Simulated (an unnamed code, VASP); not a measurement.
## Sb in VASP and in the unnamed code

```
CELL_PARAMETERS angstrom
3.06157 0.00000 0.00000
0.00000 3.06157 0.00000
0.00000 0.00000 3.06157
ATOMIC_POSITIONS crystal
Sb 0.00000 0.00000 0.00000
```

Alike in both runs: functional PBEsol; k mesh 14 × 14 × 14; occupations fermi-dirac, width 0.05 eV; no spin polarisation.

The unnamed code relaxed the structure, and its values are those at the end. VASP's run is a single point on that final structure, the one shown.

|  | VASP | unnamed code |
| --- | --- | --- |
| version | VASP 6.6.1 | unnamed code |
| potentials or method | VASP PAW PBE potentials, release 64 (Sb) | PAW with the unnamed code's default frozen-core files, scalar-relativistic |
| plane-wave cutoff (eV) | 500 | 420 |
| valence electrons in the cell | 5 | 15 |

|  | VASP | unnamed code | unnamed code less VASP |
| --- | --- | --- | --- |
| pressure (GPa) | 0.1 | 0.0 | -0.12 |

VASP's potentials were made for PBE, not for PBEsol. VASP's potentials hold 5 valence electrons a cell and the unnamed code's 15, so a difference there can come from the potentials and not from the codes.

Neither program's run includes spin-orbit coupling.

How long it took:

- unnamed code: 12 s of wall time on 1 thread of an Arm Neoverse V1, started by `dft run input.yaml --threads 1 --pin off --max-ram 2048MiB --backend cpu --events-out ev --progress --plain --runs-dir out`.

Each run was timed once on a host shared with other jobs, which can slow it. The unnamed code's time covers its whole relaxation, of 5 steps. The unnamed code was a development build.
